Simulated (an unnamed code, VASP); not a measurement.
# NbC2 in VASP and in the unnamed code

```
Nb C
1.0
     2.77374   -2.27334   -0.09454
     2.77374    2.27334   -0.09454
    -1.45054    0.00000    5.32407
Nb C
2 4
Direct
  0.27922 0.72078 0.25000
  0.72078 0.27922 0.75000
  0.61034 0.83420 0.95409
  0.38966 0.16580 0.04591
  0.16580 0.38966 0.54591
  0.83420 0.61034 0.45409
```

Alike in both runs: functional PBE; k mesh 5 × 5 × 3; occupations gaussian, width 0.2 eV; no spin polarisation.

The unnamed code relaxed the structure, and its values are those at the end. VASP's run is a single point on that final structure, the one shown.

|  | VASP | unnamed code |
| --- | --- | --- |
| version | VASP 6.6.1 | unnamed code |
| potentials or method | VASP PAW PBE potentials, release 64 (Nb_sv, C) | scalar-relativistic, plane waves, PAW |
| plane-wave cutoff (eV) | 520 | 420 |
| valence electrons in the cell | 42 | 42 |

VASP gave:

```
gap on the k mesh at the Fermi level (eV) : none
pressure (GPa)                            : 0.0
rms of the force components (eV/Å)        : 0.044
```

Q: Estimate the unnamed code's values.

A: gap on the k mesh at the Fermi level (eV): none; pressure (GPa): 0.1; rms of the force components (eV/Å): 0.017.

A gap of «none» marks a metal or a gap that the smearing closes.

The k mesh is coarse, so the values compare programs but aren't converged.

Run times:

|  | VASP | unnamed code |
| --- | --- | --- |
| wall time | not given | 20 s |
| run on | 1 core | 1 thread |
| processor | Intel Xeon Platinum 8375C (Ice Lake) | Intel Xeon 6975P-C (Granite Rapids) |
| launch command | `mpirun -np 1 vasp_std > vasp.out` | `dft run input.yaml --threads 1 --pin off --max-ram 2560MiB --backend cpu --events-out ev --progress --plain --runs-dir out` |

Each run was timed once on a shared host, so it is rough. The unnamed code's time covers its whole relaxation, of 12 steps. The unnamed code was a development build.
